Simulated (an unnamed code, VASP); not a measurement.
**Nb in VASP and in the unnamed code**

```xyz
1
Lattice="-1.6653 1.6653 1.6653 1.6653 -1.6653 1.6653 1.6653 1.6653 -1.6653" Properties=species:S:1:pos:R:3 pbc="T T T"
Nb    0.0000    0.0000    0.0000
```

Alike in both runs: task single point; functional LDA; k mesh 22 × 22 × 22; occupations fermi-dirac, width 0.1 eV; no spin polarisation.

```csv
,VASP,unnamed code
version,VASP 6.6.1,unnamed code
potentials or method,"VASP PAW LDA potentials, release 64 (Nb_sv), cutoff 520 eV","plane waves (420 eV) with PAW, scalar-relativistic"
valence electrons in the cell,13,13
```

The unnamed code gave:

| Quantity | Value |
| --- | --- |
| pressure (GPa) | -12.4 |

Task: What did VASP give for the same quantities?

Result: Pressure (GPa): -12.5.

LDA's correlation is that of Perdew and Zunger in VASP and of Perdew and Wang (1992) in the unnamed code.
